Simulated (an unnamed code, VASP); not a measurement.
Two plane-wave programs on Si2Ge

```xyz
6
Lattice="3.6046 0.0000 0.0000 -1.8023 3.1217 0.0000 0.0000 0.0000 8.8295" Properties=species:S:1:pos:R:3 pbc="T T T"
Si    0.0000    0.0000    3.3110
Si    0.0000    2.0811    0.3679
Si    0.0000    0.0000    5.5184
Si    1.8023    1.0406    8.4616
Ge    1.8023    1.0406    6.2542
Ge    0.0000    2.0811    2.5753
```

Alike in both runs: task relaxation of cell and atoms; functional PBE; k mesh 6 × 6 × 2; occupations gaussian, width 0.1 eV; no spin polarisation.

```csv
,VASP,unnamed code
version,VASP 6.6.1,unnamed code
potentials or method,"VASP PAW PBE potentials, release 64 (Si, Ge_d), cutoff 600 eV","scalar-relativistic, plane waves, PAW"
valence electrons in the cell,44,44
```

|  | VASP | unnamed code | unnamed code less VASP |
| --- | --- | --- | --- |
| gap on the k mesh at the Fermi level, each at its own relaxed structure (eV) | 0.73 | 0.72 | -0.004 |
| relaxed volume (Å³/atom) | 21.34 | 21.33 | -0.010 |
| relaxed length of the cell vector where the two differ most in proportion (Å) | 9.592 | 9.588 | -0.0034 |

Noted on VASP's run: the volume moved by over 15 %.

How long it took:

- unnamed code: 9.7 s of wall time on 1 thread of an Intel Xeon 6975P-C (Granite Rapids), started by `dft run input.yaml --threads 1 --pin off --max-ram 2560MiB --backend cpu --events-out ev --progress --plain --runs-dir out`.

Each time is that of a single run on a shared host, so it is rough. The unnamed code's time covers its whole relaxation, of 7 steps. The unnamed code was a development build.
